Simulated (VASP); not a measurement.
**TlCl: single point with LDA**

The system is TlCl.

```xyz
2
Lattice="3.6939 0.0000 0.0000 0.0000 3.6939 0.0000 0.0000 0.0000 3.6939" Properties=species:S:1:pos:R:3 pbc="T T T"
Tl    0.0100    0.0100    0.0100
Cl    1.8469    1.8469    1.8469
```

This cell differs from its parent crystal: 0.01, 0.01] A.

```yaml
Program: VASP 6.6.1
Task: single point
Functional: LDA
Potentials_or_basis: VASP PAW LDA potentials, release 64 (Tl_d, Cl)
Cutoff: 500 eV
k_mesh: 6 × 6 × 6
Occupations: gaussian, width 0.01 eV
Spin: non-collinear spin, zero start, spin-orbit coupling
Starting_moments: "[[0.0, 0.0, 0.0], [0.0, 0.0, 0.0]] μB"
Dipole_correction: no
Further_INCAR_settings: ALGO = Normal; EDIFF = 1e-06; NBANDS = 32
```

* Pressure: -0.2 GPa
* Largest force: 0.007 eV/Å
* Net moment: 0.00 μB per cell
* Valence electrons inside the program's atomic spheres: Tl 11.13; Cl 5.07

Forces on the atoms (eV/Å):
```
Tl  -0.004 -0.004 -0.004
Cl   0.004  0.004  0.004
```

Moments on the atoms (μB; x, y, z):
```
Tl  0.00 0.00 0.00
Cl  0.00 0.00 0.00
```

Wall time 74 s on 1 thread of AMD EPYC 9R45 96-Core Processor (Zen 5), with other jobs on the host, peak memory 0.25 GiB.

Caveat: the cell differs from its parent crystal (0.01, 0.01] A).
